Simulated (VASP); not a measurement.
Write the native input for VASP 6.6.1 that does the following.

| Quantity | Value |
| --- | --- |
| Task | single point |
| Functional | PBEsol |
| Dispersion | D3(BJ) |
| Potentials or basis | VASP PAW PBE potentials, release 64 (Si, C) |
| Cutoff | 600 eV |
| k mesh | 8 × 8 × 6 |
| Occupations | gaussian, width 0.05 eV |
| Spin | no spin polarisation |
| Dipole correction | no |
| Further INCAR settings | ALGO = Normal; EDIFF = 1e-06; NBANDS = 16 |

The structure of SiC lies in POSCAR:

```
SiC
1.0
    3.0176336241      0.0000000000      0.0000000000
   -1.5088168121      2.6133473778      0.0000000000
    0.0000000000      0.0000000000      4.9491630450
Si C
2 2
Direct
    0.3333333333      0.6666666667      0.0045679465
    0.6666666667      0.3333333333      0.5045679465
    0.3333333333      0.6666666667      0.3804320535
    0.6666666667      0.3333333333      0.8804320535
```

The input as run:

INCAR

```
ALGO = Normal ; EDIFF = 1E-6
ENCUT = 600 ; GGA = PS
GGA_COMPAT = False ; ISIF = 2
ISMEAR = 0 ; IVDW = 12
LASPH = True ; LCHARG = True
LELF = True ; LREAL = False
LVHAR = True ; LWAVE = False
NBANDS = 16 ; NELM = 120
PREC = Accurate ; SIGMA = 0.05
```

KPOINTS

```
k-points
0
Gamma
  8 8 6
```

Potentials or basis: VASP PAW PBE potentials, release 64 (Si, C).

Run with:

```console
$ cat potpaw_PBE.64/Si/POTCAR potpaw_PBE.64/C/POTCAR > POTCAR
$ mpirun -np 1 vasp_std > vasp.out
```

It gave:

```yaml
Pressure: 10.4 GPa
Largest_force: 0.007 eV/Å
Band_gap_on_the_k_mesh: 2.29 eV (least direct gap 3.96 eV)
Dispersion_energy_per_atom: -0.257 eV
```

Caveat: the cell stands under pressure; the PAW data sets were made with another functional, which shifts forces and pressure a little.

Wall time 17 s on 1 thread of Intel(R) Xeon(R) Platinum 8259CL CPU @ 2.50GHz (Skylake/Cascade Lake), on a shared host, peak memory 0.18 GiB.
